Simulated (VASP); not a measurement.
LiH, 2 atoms in the cell. It takes space group Fm-3m (No. 225, cubic). The conventional cell has a = 4.074 Å, b = 4.074 Å, c = 4.074 Å, α = 90.00°, β = 90.00°, γ = 90.00°. Li (site symmetry m-3m) has 6 H at 2.04 Å within 2.7 Å. Within 2.7 Å of H (site symmetry m-3m) lie 6 Li at 2.04 Å. 

```yaml
Program: VASP 6.6.1
Task: single point
Functional: HSE06
Potentials_or_basis: VASP PAW PBE potentials, release 64 (Li_sv, H)
Cutoff: 650 eV
k_mesh: 8 × 8 × 8
Occupations: gaussian, width 0.01 eV
Spin: no spin polarisation
Dipole_correction: no
Grid_for_exact_exchange_PRECFOCK: Normal
Further_INCAR_settings: ALGO = Normal; EDIFF = 1e-06; NBANDS = 9
Share_of_exact_exchange: 0.25
Screening_parameter: 0.2079 1/Å
```

Potentials or basis: VASP PAW PBE potentials, release 64 (Li_sv, H).

Run with:

```sh
$ cat potpaw_PBE.64/Li_sv/POTCAR potpaw_PBE.64/H/POTCAR > POTCAR
$ cp INCAR.step1 INCAR
$ mpirun -np 1 vasp_std > vasp.out
$ cp INCAR.step2 INCAR
$ mpirun -np 1 vasp_std > vasp.out
```

Hardware: 1 thread of Intel(R) Xeon(R) Processor (Emerald Rapids), on a shared host.

How long does it take, and how much memory?

Run time: 5.6 min on 1 thread of Intel(R) Xeon(R) Processor (Emerald Rapids), on a shared host, peak memory 0.25 GiB. Counts: k points 29.
